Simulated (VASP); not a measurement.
# Ca2I (R3m) in VASP: further runs

Ca2I is run at these levels: PBE; tasks: single point, relaxation of cell and atoms.

All numbers are computed with VASP 6.6.1; they aren't measurements. Logs are shortened: lines on timing, memory, paths and dates and some standing lists are left out, and cuts for length are marked.

## 1. The cell of the first run

Symmetry: R3m, No. 160, trigonal system. The conventional cell has a = 3.805 Å, b = 3.805 Å, c = 22.100 Å, α = 90.00°, β = 90.00°, γ = 120.00°. Within 3.9 Å of Ca (site symmetry 3m) lie 3 I at 2.84 Å and 7 Ca at 3.61 to 3.81 Å. Within 3.9 Å of Ca (site symmetry 3m) lie 3 I at 2.84 Å and 7 Ca at 3.61 to 3.81 Å. I (site symmetry 3m) has 6 Ca at 2.84 Å and 6 I at 3.81 Å within 3.9 Å.

## 2. Single point, PBE

File INCAR:

```
SYSTEM = Ca2I
PREC     = Accurate       ! precision mode
ENCUT    = 520            ! plane-wave cutoff, eV
EDIFF    = 1E-6           ! SCF threshold, eV
ISMEAR   = 0              ! smearing method
SIGMA    = 0.1            ! smearing width, eV
LREAL    = .False.        ! projectors in reciprocal space
LASPH    = .True.         ! aspherical terms in the spheres
NELM     = 60             ! most SCF steps
ALGO     = Normal         ! electronic algorithm
ISIF     = 2              ! what is computed and relaxed
LWAVE    = .False.        ! write WAVECAR
LCHARG   = .False.        ! write CHGCAR
GGA      = PE             ! functional
NBANDS   = 20             ! bands
```

File KPOINTS:

```
regular mesh
0
Gamma
  6 6 6
  0 0 0
```

File POSCAR:

```
Ca2I
1.0
    1.9026404078      1.0984899516      7.3667356686
   -1.9026404078      1.0984899516      7.3667356686
    0.0000000000     -2.1969799032      7.3667356686
Ca I
2 1
Direct
    0.7484000000      0.7484000000      0.7484000000
    0.5849000000      0.5849000000      0.5849000000
    0.0000000000      0.0000000000      0.0000000000
```

Potentials or basis: VASP PAW PBE potentials, release 64 (Ca_sv, I).

On the command line:

```console
cat potpaw_PBE.64/Ca_sv/POTCAR potpaw_PBE.64/I/POTCAR > POTCAR
mpirun -np 1 vasp_std > vasp.out
```

OUTCAR:

```text
SYSTEM = Ca2I
   PREC = Accurate
   ENCUT = 520
   EDIFF = 1E-6
   ISMEAR = 0
   LREAL = .False.
   LASPH = .True.
   NELM = 60
   ISIF = 2
   GGA = PE

 ion  position               nearest neighbor table
   1  0.748  0.748  0.748-   3 2.84   3 2.84   3 2.84
   2  0.585  0.585  0.585-   3 2.84   3 2.84   3 2.84
   3  0.000  0.000  0.000-   1 2.84   1 2.84   1 2.84   2 2.84   2 2.84   2 2.84

  LATTYP: Found a trigonal (rhomboedric) cell.
 ALAT       =     7.6873607374
 COS(alpha) =     0.8774851014

  Lattice vectors:

 A1 = (   1.9026404078,   1.0984899516,   7.3667356686)
 A2 = (  -1.9026404078,   1.0984899516,   7.3667356686)
 A3 = (   0.0000000000,  -2.1969799032,   7.3667356686)

Analysis of symmetry for initial positions (statically):
=====================================================================
 Subroutine PRICEL returns:
 Original cell was already a primitive cell.

 Routine SETGRP: Setting up the symmetry group for a
 trigonal (rhombohedral) supercell.

 Subroutine GETGRP returns: Found  6 space group operations
 (whereof  6 operations were pure point group operations)
 out of a pool of 12 trial point group operations.

The static configuration has the point symmetry C_3v.

Analysis of symmetry for dynamics (positions and initial velocities):
=====================================================================
 Subroutine PRICEL returns:
 Original cell was already a primitive cell.

 Routine SETGRP: Setting up the symmetry group for a
 trigonal (rhombohedral) supercell.

 Subroutine GETGRP returns: Found  6 space group operations
 (whereof  6 operations were pure point group operations)
 out of a pool of 12 trial point group operations.

The dynamic configuration has the point symmetry C_3v.

 Subroutine INISYM returns: Found  6 space group operations
 (whereof  6 operations are pure point group operations),
 and found     1 'primitive' translations

----------------------------------------------------------------------------------------

                                     Primitive cell

  volume of cell :      92.3803

  direct lattice vectors                    reciprocal lattice vectors
     1.902640408  1.098489952  7.366735669     0.262792695  0.151723433  0.045248445
    -1.902640408  1.098489952  7.366735669    -0.262792695  0.151723433  0.045248445
     0.000000000 -2.196979903  7.366735669     0.000000000 -0.303446866  0.045248445

  length of vectors
     7.687360737  7.687360737  7.687360737     0.306801927  0.306801927  0.306801927

  position of ions in fractional coordinates (direct lattice)
     0.748400000  0.748400000  0.748400000
     0.584900000  0.584900000  0.584900000
     0.000000000  0.000000000  0.000000000

  ion indices of the primitive-cell ions
   primitive index   ion index
                 1           1
                 2           2
                 3           3

----------------------------------------------------------------------------------------

 KPOINTS: regular mesh

Automatic generation of k-mesh.
 Grid dimensions read from file:
 generate k-points for:    6    6    6

 Generating k-lattice:

  Cartesian coordinates                     Fractional coordinates (reciprocal lattice)
     0.043798782  0.025287239  0.007541407     0.166666667 -0.000000000 -0.000000000
    -0.043798782  0.025287239  0.007541407    -0.000000000  0.166666667 -0.000000000
     0.000000000 -0.050574478  0.007541407    -0.000000000 -0.000000000  0.166666667

  Length of vectors
     0.051133654  0.051133654  0.051133654

  Shift w.r.t. Gamma in fractional coordinates (k-lattice)
     0.000000000  0.000000000  0.000000000

 Subroutine IBZKPT returns following result:
 ===========================================

 Found     32 irreducible k-points:

 Following reciprocal coordinates:
            Coordinates               Weight
  0.000000  0.000000  0.000000      1.000000
  0.166667  0.000000  0.000000      6.000000
  0.333333  0.000000 -0.000000      6.000000
  0.500000  0.000000  0.000000      3.000000
  0.166667  0.166667  0.000000      6.000000
  0.333333  0.166667  0.000000     12.000000
[... 16 lines left out ...]
  0.500000  0.500000  0.166667      6.000000
 -0.333333  0.500000  0.166667     12.000000
 [... further k-points ...]
   k-points           NKPTS =     32   k-points in BZ     NKDIM =     32   number of bands    NBANDS=     20
   number of dos      NEDOS =    301   number of ions     NIONS =      3
   total plane-waves  NPLWV = 216000
   dimension x,y,z NGX =    60 NGY =   60 NGZ =   60
   dimension x,y,z NGXF=   120 NGYF=  120 NGZF=  120
   ions per type =               2   1
   NGX,Y,Z   is equivalent  to a cutoff of  12.98, 12.98, 12.98 a.u.
   NGXF,Y,Z  is equivalent  to a cutoff of  25.95, 25.95, 25.95 a.u.
 SYSTEM =  Ca2I
   PREC   = accura    normal or accurate (medium, high low for compatibility)
   ISTART =      0    job   : 0-new  1-cont  2-samecut
   ICHARG =      2    charge: 1-file 2-atom 10-const
   ISPIN  =      1    spin polarized calculation?
   LNONCOLLINEAR =      F non collinear calculations
   LSORBIT =      F    spin-orbit coupling
   LASPH  =      T    aspherical Exc in radial PAW
   ENCUT  =  520.0 eV  38.22 Ry    6.18 a.u.  14.29 14.29 14.29*2*pi/ulx,y,z
   NELM   =     60;   NELMIN=  2; NELMDL= -5     # of ELM steps
   EDIFF  = 0.1E-05   stopping-criterion for ELM
   LREAL  =      F    real-space projection
   EDIFFG = 0.1E-04   stopping-criterion for IOM
   NSW    =      0    number of steps for IOM
   IBRION =     -1    ionic relax: 0-MD 1-quasi-New 2-CG
   NFREE  =      0    steps in history (QN), initial steepest desc. (CG)
   ISIF   =      2    stress and relaxation
   ISYM   =      2    0-nonsym 1-usesym 2-fastsym
   POTIM  = 0.5000    time-step for ionic-motion
   TEBEG  =    0.0;   TEEND  =   0.0 temperature during run
   PSTRESS=    0.0 pullay stress
   NELECT =      27.0000    total number of electrons
   NUPDOWN=      -1.0000    fix difference up-down
   EMIN   =  10.00;   EMAX   =-10.00  energy-range for DOS
   EFERMI =   0.00;   METHOD = LEGACY
   ISMEAR =     0;   SIGMA  =   0.10  broadening in eV -4-tet -1-fermi 0-gaus
   EFERMI_NEDOS =   21; number of points for ismear=-14 and -15
   IALGO  =     38    algorithm
   IMIX   =      4    mixing-type and parameters
     AMIX     =   0.40;   BMIX     =  1.00
     AMIX_MAG =   1.60;   BMIX_MAG =  1.00
  volume/ion in A,a.u.               =      30.79       207.80
  Fermi-wavevector in a.u.,A,eV,Ry     =   1.086433  2.053061 16.059462  1.180337
  Thomas-Fermi vector in A             =   2.222570
   LORBIT       =      0    0 simple, 1 ext, 2 COOP (PROOUT), +10 PAW based schemes
   GGA     = PE    functional components
   LHFCALC =     F    Hartree Fock is set to
   AEXX    =    0.0000 exact exchange contribution
   IVDW    =     0    specifies the selected vdW correction
   LEPSILON=     F    determine dielectric tensor
   LRPA    =     F    only Hartree local field effects (RPA)
 non-spin polarized calculation
 Gauss-broadening in eV      SIGMA  =   0.10
  energy-cutoff  :      520.00
  volume of cell :       92.38
 maximum number of plane-waves:      2507
 NGX is ok and might be reduce to    60

 number of electron      26.9999998 magnetization

 Free energy of the ion-electron system (eV)
  ---------------------------------------------------
  ext. energy  EPLUGINS =         0.00000000
  ---------------------------------------------------
  free energy    TOTEN  =        -5.62832129 eV

  energy without entropy =       -5.61103654  energy(sigma->0) =       -5.61967892

 E-fermi :   5.3645     XC(G=0):  -8.8711

 val. band max:        5.2305850913   @ k =   0.5000   0.3333   0.1667
 cond. band min:       5.3917572782   @ k =  -0.1667   0.1667   0.1667
 fundamental gap:      0.1611721868
 Fermi energy:         5.3645308035

 k-point     1 :       0.0000    0.0000    0.0000
  band No.  band energies     occupation
      1     -36.2938      2.00000
      2     -36.2699      2.00000
      3     -17.5665      2.00000
      4     -17.3163      2.00000
      5     -17.3154      2.00000
      6     -17.3154      2.00000
[... 12 lines left out ...]
     19       7.1438      0.00000
     20       7.9880      0.00000

 k-point     2 :       0.1667    0.0000    0.0000
  band No.  band energies     occupation
      1     -36.2895      2.00000
      2     -36.2658      2.00000
      3     -17.5457      2.00000
      4     -17.3675      2.00000
      5     -17.3409      2.00000
      6     -17.3266      2.00000
[... 12 lines left out ...]
     19       7.5246      0.00000
     20       8.5880      0.00000

 k-point     3 :       0.3333    0.0000   -0.0000
  band No.  band energies     occupation
      1     -36.2808      2.00000
      2     -36.2576      2.00000
      3     -17.5292      2.00000
      4     -17.4454      2.00000
      5     -17.4275      2.00000
      6     -17.3490      2.00000
[... 12 lines left out ...]
     19       8.4696      0.00000
     20       8.7308      0.00000

 k-point     4 :       0.5000    0.0000    0.0000
  band No.  band energies     occupation
      1     -36.2764      2.00000
      2     -36.2535      2.00000
      3     -17.5582      2.00000
      4     -17.4768      2.00000
      5     -17.4389      2.00000
      6     -17.3602      2.00000
[... 12 lines left out ...]
     19       9.3304      0.00000
     20       9.3505      0.00000

 k-point     5 :       0.1667    0.1667    0.0000
  band No.  band energies     occupation
      1     -36.2894      2.00000
      2     -36.2659      2.00000
      3     -17.5440      2.00000
      4     -17.3670      2.00000
      5     -17.3416      2.00000
      6     -17.3272      2.00000
[... 12 lines left out ...]
     19       7.4568      0.00000
     20       8.7217      0.00000
[... 353 lines left out ...]
      6     -17.3892      2.00000
[... 12 lines left out ...]
     19       8.7803      0.00000
     20       9.0295      0.00000

 k-point    22 :      -0.1667    0.3333    0.1667
  band No.  band energies     occupation
      1     -36.2764      2.00000
      2     -36.2536      2.00000
      3     -17.5312      2.00000
      4     -17.4542      2.00000
      5     -17.4372      2.00000
      6     -17.3890      2.00000
[... 12 lines left out ...]
     19       8.9705      0.00000
     20       9.1204      0.00000

 k-point    23 :       0.5000    0.5000    0.1667
  band No.  band energies     occupation
      1     -36.2805      2.00000
      2     -36.2580      2.00000
      3     -17.5286      2.00000
      4     -17.4368      2.00000
      5     -17.4246      2.00000
      6     -17.3512      2.00000
[... 12 lines left out ...]
     19       8.2282      0.00000
     20       8.4399      0.00000

 k-point    24 :      -0.3333    0.5000    0.1667
  band No.  band energies     occupation
      1     -36.2762      2.00000
      2     -36.2537      2.00000
      3     -17.5339      2.00000
      4     -17.4544      2.00000
      5     -17.4282      2.00000
      6     -17.3895      2.00000
[... 12 lines left out ...]
     19       8.6345      0.00000
     20       8.9618      0.00000

 [... further k-points ...]
[... 5 lines left out ...]
  --------------------------------------------------------------------------------------
  -------------------------------------------------------------------------------------
  Total        6.7604527      6.7604527      8.3705100      0.0000000      0.0000000      0.0000000
  in kB      117.2484790    117.2484790    145.1721674      0.0000000      0.0000000      0.0000000
  external PRESSURE =     126.5563752 kB  Pullay stress =       0.0000000 kB

 VOLUME and BASIS-vectors are now :
 -----------------------------------------------------------------------------
  energy-cutoff  :      520.00
  volume of cell :       92.38
      direct lattice vectors                 reciprocal lattice vectors
     1.902640408  1.098489952  7.366735669     0.262792695  0.151723433  0.045248445
    -1.902640408  1.098489952  7.366735669    -0.262792695  0.151723433  0.045248445
     0.000000000 -2.196979903  7.366735669     0.000000000 -0.303446866  0.045248445

 POSITION                                       TOTAL-FORCE (eV/Angst)
 -----------------------------------------------------------------------------------
      0.00000      0.00000     16.53979         0.000000      0.000000      3.078509
      0.00000      0.00000     12.92641         0.000000      0.000000     -3.089939
      0.00000      0.00000      0.00000         0.000000      0.000000      0.011430
 -----------------------------------------------------------------------------------
    total drift:                                0.000000     -0.000000      0.000058

  FREE ENERGIE OF THE ION-ELECTRON SYSTEM (eV)
  ---------------------------------------------------
  free  energy   TOTEN  =        -5.6283212941 eV

  energy  without entropy=       -5.6110365441  energy(sigma->0) =       -5.61967892
```

Wall time 1.8 min (1 thread of Intel Xeon Platinum 8488C (Sapphire Rapids), shared host); peak memory 0.47 GiB.

What came out:

* Free energy: -5.6283 eV
* Pressure: 12.7 GPa
* Largest force: 3.090 eV/Å
* Band gap on the k mesh: zero (an odd number of electrons rules out a gap without spin polarisation)

Forces in eV/Å, atoms in the order of the input:
```
Ca   0.000  0.000  3.079
Ca   0.000  0.000 -3.090
I    0.000  0.000  0.011
```

Stress tensor (GPa, compression positive):
```
11.72  0.00  0.00
 0.00 11.72  0.00
 0.00  0.00 14.52
```

Caveat: the cell stands under pressure; spin-orbit coupling is left out, which moves the levels of the heavy elements; forces of over 1 eV/Å act on the atoms, so gaps and moduli don't describe the material at rest.

## 3. Single point, PBE

This run uses another cell than the first one, of 37.45 Å³/atom.

File INCAR:

```
PREC = Accurate
ENCUT = 520
EDIFF = 1E-7
ISMEAR = 0
SIGMA = 0.1
LREAL = False
LASPH = True
NELM = 80
ALGO = Normal
ISIF = 2
LWAVE = False
LCHARG = False
GGA = PE
NBANDS = 20
```

File KPOINTS:

```
Automatic mesh
0
Gamma
  6 6 6
```

File POSCAR:

```
Ca2I
1.0
    2.0383509419      1.1768424650      7.8068246482
   -2.0383509419      1.1768424650      7.8068246482
    0.0000000000     -2.3536849301      7.8068246482
Ca I
2 1
Direct
    0.7698668240      0.7698668240      0.7698668240
    0.5635518046      0.5635518046      0.5635518046
   -0.0001186286     -0.0001186286     -0.0001186286
```

Potentials or basis: VASP PAW PBE potentials, release 64 (Ca_sv, I).

On the command line:

```console
cat potpaw_PBE.64/Ca_sv/POTCAR potpaw_PBE.64/I/POTCAR > POTCAR
mpirun -np 1 vasp_std > vasp.out
```

Run time: 3.3 min. Hardware: 1 thread of Intel Xeon Platinum 8488C (Sapphire Rapids), shared host; peak memory 0.55 GiB.

The run converged. Its results:

- Free energy: -7.4441 eV
- Pressure: 0.2 GPa
- Largest force: 0.033 eV/Å
- Band gap on the k mesh: zero (an odd number of electrons rules out a gap without spin polarisation)

Forces in eV/Å, atoms in the order of the input:
```
Ca   0.000  0.000  0.033
Ca   0.000  0.000 -0.027
I    0.000  0.000 -0.006
```

Stress tensor (GPa, compression positive):
```
0.17 0.00 0.00
0.00 0.17 0.00
0.00 0.00 0.28
```

Levels at points of the mesh, in eV from the Fermi level:
| k point | band 12 | band 13 | band 14 | band 15 | band 16 | band 17 |
| --- | --- | --- | --- | --- | --- | --- |
| (0.00, 0.00, 0.00) | -3.26 | -3.16 | 0.16 | 1.35 | 1.76 | 1.76 |
| (0.50, 0.00, 0.00) | -3.95 | -0.67 | -0.45 | 0.18 | 0.91 | 1.88 |
| (0.50, 0.50, 0.00) | -3.95 | -0.86 | -0.41 | 0.16 | 1.12 | 1.68 |
| (0.50, 0.50, 0.50) | -3.26 | -2.12 | -1.24 | 1.50 | 1.80 | 1.80 |

Caveat: spin-orbit coupling is left out, which moves the levels of the heavy elements.

[end of part 1 of 2]

The gap in the log of VASP goes by the Fermi energy; the results here count the filled bands.